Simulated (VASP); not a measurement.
# Ca3PbN (Pm-3m) in VASP: notebook

The runs below take Ca3PbN through single point, with PBE.

All numbers are computed with VASP 6.6.1; they aren't measurements. Logs are shortened: lines on timing, memory, paths and dates and some standing lists are left out, and cuts for length are marked.

### 1 The cell of the first run

The structure is cubic, space group Pm-3m (No. 221). The conventional cell has a = 5.954 Å, b = 5.954 Å, c = 5.954 Å, α = 90.00°, β = 90.00°, γ = 90.00°. Within 3.9 Å of Ca (site symmetry 4/mmm) lie 2 Pb at 2.98 Å. Within 3.9 Å of Pb (site symmetry m-3m) lie 6 Ca at 2.98 Å. Within 5.5 Å of N (site symmetry m-3m) lie 12 Ca at 4.21 Å and 8 Pb at 5.16 Å.

### 2 Single point, PBE

The input, INCAR:

```
  PREC = Accurate
  ENCUT = 600
  EDIFF = 1E-6
  ISMEAR = -1
  SIGMA = 0.1
  LREAL = False
  LASPH = True
  NELM = 120
  ALGO = Normal
  ISIF = 2
  LWAVE = False
  LCHARG = False
  GGA = PE
  NBANDS = 32
  GGA_COMPAT = False
```

The input, KPOINTS:

```
Automatic mesh
0
Gamma
  4 4 4
```

The input, POSCAR:

```
Ca3PbN
1.0
    5.9539870000      0.0000000000      0.0000000000
    0.0000000000      5.9539870000      0.0000000000
    0.0000000000      0.0000000000      5.9539870000
Ca Pb N
3 1 1
Direct
    0.5000000000      0.5000000000      0.0000000000
    0.5000000000      0.0000000000      0.5000000000
    0.0000000000      0.5000000000      0.5000000000
    0.5000000000      0.5000000000      0.5000000000
    0.0000000000      0.0000000000      0.0000000000
```

Potentials or basis: VASP PAW PBE potentials, release 64 (Ca_sv, Pb_d, N).

Started as:

```
> cat potpaw_PBE.64/Ca_sv/POTCAR potpaw_PBE.64/Pb_d/POTCAR potpaw_PBE.64/N/POTCAR > POTCAR
> mpirun -np 1 vasp_std > vasp.out
```

OUTCAR:

```text
PREC = Accurate
   ENCUT = 600
   EDIFF = 1E-6
   ISMEAR = -1
   LREAL = False
   LASPH = True
   NELM = 120
   ISIF = 2
   GGA = PE

 ion  position               nearest neighbor table
   1  0.500  0.500  0.000-   4 2.98   4 2.98
   2  0.500  0.000  0.500-   4 2.98   4 2.98
   3  0.000  0.500  0.500-   4 2.98   4 2.98
   4  0.500  0.500  0.500-   1 2.98   2 2.98   3 2.98   1 2.98   2 2.98   3 2.98
   5  0.000  0.000  0.000-

  LATTYP: Found a simple cubic cell.
 ALAT       =     5.9539870000

  Lattice vectors:

 A1 = (   5.9539870000,   0.0000000000,   0.0000000000)
 A2 = (   0.0000000000,   5.9539870000,   0.0000000000)
 A3 = (   0.0000000000,   0.0000000000,   5.9539870000)

Analysis of symmetry for initial positions (statically):
=====================================================================
 Subroutine PRICEL returns:
 Original cell was already a primitive cell.

 Routine SETGRP: Setting up the symmetry group for a
 simple cubic supercell.

 Subroutine GETGRP returns: Found 48 space group operations
 (whereof 48 operations were pure point group operations)
 out of a pool of 48 trial point group operations.

The static configuration has the point symmetry O_h .

Analysis of symmetry for dynamics (positions and initial velocities):
=====================================================================
 Subroutine PRICEL returns:
 Original cell was already a primitive cell.

 Routine SETGRP: Setting up the symmetry group for a
 simple cubic supercell.

 Subroutine GETGRP returns: Found 48 space group operations
 (whereof 48 operations were pure point group operations)
 out of a pool of 48 trial point group operations.

The dynamic configuration has the point symmetry O_h .

 Subroutine INISYM returns: Found 48 space group operations
 (whereof 48 operations are pure point group operations),
 and found     1 'primitive' translations

----------------------------------------------------------------------------------------

                                     Primitive cell

  volume of cell :     211.0686

  direct lattice vectors                    reciprocal lattice vectors
     5.953987000  0.000000000  0.000000000     0.167954683  0.000000000  0.000000000
     0.000000000  5.953987000  0.000000000     0.000000000  0.167954683  0.000000000
     0.000000000  0.000000000  5.953987000     0.000000000  0.000000000  0.167954683

  length of vectors
     5.953987000  5.953987000  5.953987000     0.167954683  0.167954683  0.167954683

  position of ions in fractional coordinates (direct lattice)
     0.500000000  0.500000000  0.000000000
     0.500000000  0.000000000  0.500000000
     0.000000000  0.500000000  0.500000000
     0.500000000  0.500000000  0.500000000
     0.000000000  0.000000000  0.000000000

  ion indices of the primitive-cell ions
   primitive index   ion index
                 1           1
                 2           2
                 3           3
                 4           4
                 5           5

----------------------------------------------------------------------------------------

 KPOINTS: Automatic mesh

Automatic generation of k-mesh.
 Grid dimensions read from file:
 generate k-points for:    4    4    4

 Generating k-lattice:

  Cartesian coordinates                     Fractional coordinates (reciprocal lattice)
     0.041988671  0.000000000  0.000000000     0.250000000  0.000000000  0.000000000
     0.000000000  0.041988671  0.000000000     0.000000000  0.250000000  0.000000000
     0.000000000  0.000000000  0.041988671     0.000000000  0.000000000  0.250000000

  Length of vectors
     0.041988671  0.041988671  0.041988671

  Shift w.r.t. Gamma in fractional coordinates (k-lattice)
     0.000000000  0.000000000  0.000000000

 Subroutine IBZKPT returns following result:
 ===========================================

 Found     10 irreducible k-points:

 Following reciprocal coordinates:
            Coordinates               Weight
  0.000000  0.000000  0.000000      1.000000
  0.250000  0.000000  0.000000      6.000000
  0.500000  0.000000  0.000000      3.000000
  0.250000  0.250000  0.000000     12.000000
  0.500000  0.250000  0.000000     12.000000
  0.500000  0.500000  0.000000      3.000000
  0.250000  0.250000  0.250000      8.000000
  0.500000  0.250000  0.250000     12.000000
  0.500000  0.500000  0.250000      6.000000
  0.500000  0.500000  0.500000      1.000000
   k-points           NKPTS =     10   k-points in BZ     NKDIM =     10   number of bands    NBANDS=     32
   number of dos      NEDOS =    301   number of ions     NIONS =      5
   total plane-waves  NPLWV = 110592
   dimension x,y,z NGX =    48 NGY =   48 NGZ =   48
   dimension x,y,z NGXF=    96 NGYF=   96 NGZF=   96
   ions per type =               3   1   1
   NGX,Y,Z   is equivalent  to a cutoff of  13.40, 13.40, 13.40 a.u.
   NGXF,Y,Z  is equivalent  to a cutoff of  26.80, 26.80, 26.80 a.u.
 SYSTEM =  unknown system
   PREC   = accura    normal or accurate (medium, high low for compatibility)
   ISTART =      0    job   : 0-new  1-cont  2-samecut
   ICHARG =      2    charge: 1-file 2-atom 10-const
   ISPIN  =      1    spin polarized calculation?
   LNONCOLLINEAR =      F non collinear calculations
   LSORBIT =      F    spin-orbit coupling
   LASPH  =      T    aspherical Exc in radial PAW
   ENCUT  =  600.0 eV  44.10 Ry    6.64 a.u.  11.89 11.89 11.89*2*pi/ulx,y,z
   NELM   =    120;   NELMIN=  2; NELMDL= -5     # of ELM steps
   EDIFF  = 0.1E-05   stopping-criterion for ELM
   LREAL  =      F    real-space projection
   EDIFFG = 0.1E-04   stopping-criterion for IOM
   NSW    =      0    number of steps for IOM
   IBRION =     -1    ionic relax: 0-MD 1-quasi-New 2-CG
   NFREE  =      0    steps in history (QN), initial steepest desc. (CG)
   ISIF   =      2    stress and relaxation
   ISYM   =      2    0-nonsym 1-usesym 2-fastsym
   POTIM  = 0.5000    time-step for ionic-motion
   TEBEG  =    0.0;   TEEND  =   0.0 temperature during run
   PSTRESS=    0.0 pullay stress
   NELECT =      49.0000    total number of electrons
   NUPDOWN=      -1.0000    fix difference up-down
   EMIN   =  10.00;   EMAX   =-10.00  energy-range for DOS
   EFERMI =   0.00;   METHOD = LEGACY
   ISMEAR =    -1;   SIGMA  =   0.10  broadening in eV -4-tet -1-fermi 0-gaus
   EFERMI_NEDOS =   21; number of points for ismear=-14 and -15
   IALGO  =     38    algorithm
   IMIX   =      4    mixing-type and parameters
     AMIX     =   0.40;   BMIX     =  1.00
     AMIX_MAG =   1.60;   BMIX_MAG =  1.00
  volume/ion in A,a.u.               =      42.21       284.87
  Fermi-wavevector in a.u.,A,eV,Ry     =   1.006157  1.901361 13.773877  1.012351
  Thomas-Fermi vector in A             =   2.138881
   LORBIT       =      0    0 simple, 1 ext, 2 COOP (PROOUT), +10 PAW based schemes
   GGA     = PE    functional components
   LHFCALC =     F    Hartree Fock is set to
   AEXX    =    0.0000 exact exchange contribution
   IVDW    =     0    specifies the selected vdW correction
   LEPSILON=     F    determine dielectric tensor
   LRPA    =     F    only Hartree local field effects (RPA)
 non-spin polarized calculation
  energy-cutoff  :      600.00
  volume of cell :      211.07
 maximum number of plane-waves:      7088
 NGX is ok and might be reduce to    48

 number of electron      49.0000000 magnetization

 Free energy of the ion-electron system (eV)
  ---------------------------------------------------
  ext. energy  EPLUGINS =         0.00000000
  ---------------------------------------------------
  free energy    TOTEN  =       -13.34186524 eV

  energy without entropy =      -13.13260256  energy(sigma->0) =      -13.23723390

 E-fermi :   1.1060     XC(G=0):  -7.1939

 val. band max:        1.0182688877   @ k =   0.2500   0.2500   0.0000
 cond. band min:       1.1190001685   @ k =   0.2500   0.2500   0.0000
 fundamental gap:      0.1007312809
 Fermi energy:         1.1060072788

 k-point     1 :       0.0000    0.0000    0.0000
  band No.  band energies     occupation
      1     -40.9378      2.00000
      2     -40.9328      2.00000
      3     -40.9328      2.00000
      4     -21.9772      2.00000
      5     -21.9772      2.00000
      6     -21.9772      2.00000
[... 24 lines left out ...]
     31       2.4840      0.00000
     32       4.1624      0.00000

 k-point     2 :       0.2500    0.0000    0.0000
  band No.  band energies     occupation
      1     -40.9372      2.00000
      2     -40.9333      2.00000
      3     -40.9328      2.00000
      4     -21.9755      2.00000
      5     -21.9754      2.00000
      6     -21.9754      2.00000
[... 24 lines left out ...]
     31       2.7822      0.00000
     32       4.0481      0.00000

 k-point     3 :       0.5000    0.0000    0.0000
  band No.  band energies     occupation
      1     -40.9362      2.00000
      2     -40.9342      2.00000
      3     -40.9328      2.00000
      4     -21.9734      2.00000
      5     -21.9722      2.00000
      6     -21.9722      2.00000
[... 24 lines left out ...]
     31       3.0271      0.00000
     32       3.5812      0.00000

 k-point     4 :       0.2500    0.2500    0.0000
  band No.  band energies     occupation
      1     -40.9365      2.00000
      2     -40.9335      2.00000
      3     -40.9331      2.00000
      4     -21.9809      2.00000
      5     -21.9740      2.00000
      6     -21.9721      2.00000
[... 24 lines left out ...]
     31       3.0231      0.00000
     32       3.9215      0.00000

 k-point     5 :       0.5000    0.2500    0.0000
  band No.  band energies     occupation
      1     -40.9356      2.00000
      2     -40.9342      2.00000
      3     -40.9332      2.00000
      4     -21.9834      2.00000
      5     -21.9714      2.00000
      6     -21.9714      2.00000
[... 24 lines left out ...]
     31       3.2788      0.00000
     32       3.5018      0.00000

 k-point     6 :       0.5000    0.5000    0.0000
  band No.  band energies     occupation
      1     -40.9345      2.00000
      2     -40.9342      2.00000
      3     -40.9342      2.00000
      4     -21.9887      2.00000
      5     -21.9707      2.00000
      6     -21.9707      2.00000
[... 24 lines left out ...]
     31       3.1686      0.00000
     32       3.4663      0.00000

 k-point     7 :       0.2500    0.2500    0.2500
  band No.  band energies     occupation
      1     -40.9360      2.00000
      2     -40.9335      2.00000
      3     -40.9335      2.00000
      4     -21.9822      2.00000
      5     -21.9791      2.00000
      6     -21.9791      2.00000
[... 24 lines left out ...]
     31       3.0450      0.00000
     32       3.8673      0.00000

 k-point     8 :       0.5000    0.2500    0.2500
  band No.  band energies     occupation
      1     -40.9352      2.00000
      2     -40.9342      2.00000
      3     -40.9335      2.00000
      4     -21.9840      2.00000
      5     -21.9825      2.00000
      6     -21.9800      2.00000
[... 24 lines left out ...]
     31       3.2672      0.00000
     32       3.4767      0.00000

 k-point     9 :       0.5000    0.5000    0.2500
  band No.  band energies     occupation
      1     -40.9343      2.00000
      2     -40.9342      2.00000
      3     -40.9342      2.00000
      4     -21.9886      2.00000
      5     -21.9832      2.00000
      6     -21.9832      2.00000
[... 24 lines left out ...]
     31       3.3171      0.00000
     32       3.4183      0.00000

 k-point    10 :       0.5000    0.5000    0.5000
  band No.  band energies     occupation
      1     -40.9342      2.00000
      2     -40.9342      2.00000
      3     -40.9342      2.00000
      4     -21.9886      2.00000
      5     -21.9886      2.00000
      6     -21.9886      2.00000
[... 24 lines left out ...]
     31       3.4101      0.00000
     32       3.4126      0.00000

------------------------ aborting loop because EDIFF is reached ----------------------------------------

  FORCE on cell =-STRESS in cart. coord.  units (eV):
  Direction    XX          YY          ZZ          XY          YZ          ZX
  --------------------------------------------------------------------------------------
  -------------------------------------------------------------------------------------
  Total       -0.9970967     -0.9970967     -0.9970967      0.0000000      0.0000000      0.0000000
  in kB       -7.5687513     -7.5687513     -7.5687513      0.0000000      0.0000000      0.0000000
  external PRESSURE =      -7.5687513 kB  Pullay stress =       0.0000000 kB

 VOLUME and BASIS-vectors are now :
 -----------------------------------------------------------------------------
  energy-cutoff  :      600.00
  volume of cell :      211.07
      direct lattice vectors                 reciprocal lattice vectors
     5.953987000  0.000000000  0.000000000     0.167954683  0.000000000  0.000000000
     0.000000000  5.953987000  0.000000000     0.000000000  0.167954683  0.000000000
     0.000000000  0.000000000  5.953987000     0.000000000  0.000000000  0.167954683

 POSITION                                       TOTAL-FORCE (eV/Angst)
 -----------------------------------------------------------------------------------
      2.97699      2.97699      0.00000         0.000000      0.000000      0.000000
      2.97699      0.00000      2.97699         0.000000      0.000000      0.000000
      0.00000      2.97699      2.97699         0.000000      0.000000      0.000000
      2.97699      2.97699      2.97699         0.000000      0.000000      0.000000
      0.00000      0.00000      0.00000         0.000000      0.000000      0.000000
 -----------------------------------------------------------------------------------
    total drift:                                0.000000     -0.000000     -0.000000

  FREE ENERGIE OF THE ION-ELECTRON SYSTEM (eV)
  ---------------------------------------------------
  free  energy   TOTEN  =       -13.3418652404 eV

  energy  without entropy=      -13.1326025577  energy(sigma->0) =      -13.23723390
```

It took 1.8 min on 1 thread of Intel Xeon (Emerald Rapids), shared host; peak memory 0.37 GiB.

Results:

```yaml
Free_energy: -13.3419 eV
Pressure: -0.8 GPa
Band_gap_on_the_k_mesh: zero (an odd number of electrons rules out a gap without spin polarisation)
```

Levels at points of the mesh, in eV from the Fermi level:
| k point | band 22 | band 23 | band 24 | band 25 | band 26 | band 27 | band 28 | band 29 |
| --- | --- | --- | --- | --- | --- | --- | --- | --- |
| (0.00, 0.00, 0.00) | -0.70 | -0.50 | 0.27 | 0.27 | 0.27 | 1.09 | 1.09 | 1.38 |
| (0.50, 0.00, 0.00) | -0.65 | -0.65 | -0.18 | -0.18 | 1.27 | 1.43 | 1.53 | 1.82 |
| (0.50, 0.50, 0.00) | -0.81 | -0.16 | -0.16 | -0.15 | 1.15 | 1.89 | 1.89 | 1.89 |
| (0.50, 0.50, 0.50) | -2.05 | -0.44 | -0.44 | -0.44 | 1.63 | 2.20 | 2.20 | 2.20 |

Caveat: spin-orbit coupling is left out, which moves the levels of the heavy elements.

### 3 Single point, PBE

The input, INCAR:

```
PREC = Accurate
ENCUT = 600
EDIFF = 1E-6
ISMEAR = -1
SIGMA = 0.1
LREAL = False
LASPH = True
NELM = 120
ALGO = Normal
ISIF = 2
LWAVE = False
LCHARG = False
GGA = PE
NBANDS = 32
GGA_COMPAT = False
```

The input, KPOINTS:

```
Automatic mesh
0
Gamma
  3 3 3
```

POSCAR is that of step 2.

Potentials or basis: VASP PAW PBE potentials, release 64 (Ca_sv, Pb_d, N).

Started as:

```
> cat potpaw_PBE.64/Ca_sv/POTCAR potpaw_PBE.64/Pb_d/POTCAR potpaw_PBE.64/N/POTCAR > POTCAR
> mpirun -np 1 vasp_std > vasp.out
```

It took 2.2 min on 1 thread of Intel Xeon 8481C, shared host; peak memory 0.33 GiB.

It converged, with:

```
Free energy            : -13.3226 eV
Pressure               : -0.8 GPa
Band gap on the k mesh : zero (an odd number of electrons rules out a gap without spin polarisation)
```

Levels at points of the mesh, in eV from the Fermi level:
| k point | band 22 | band 23 | band 24 | band 25 | band 26 | band 27 | band 28 | band 29 |
| --- | --- | --- | --- | --- | --- | --- | --- | --- |
| (0.00, 0.00, 0.00) | -0.69 | -0.48 | 0.27 | 0.27 | 0.27 | 1.10 | 1.10 | 1.39 |

Caveat: spin-orbit coupling is left out, which moves the levels of the heavy elements.

(Continued in part 2 of 2.)

The gap in the log of VASP goes by the Fermi energy; the results here count the filled bands.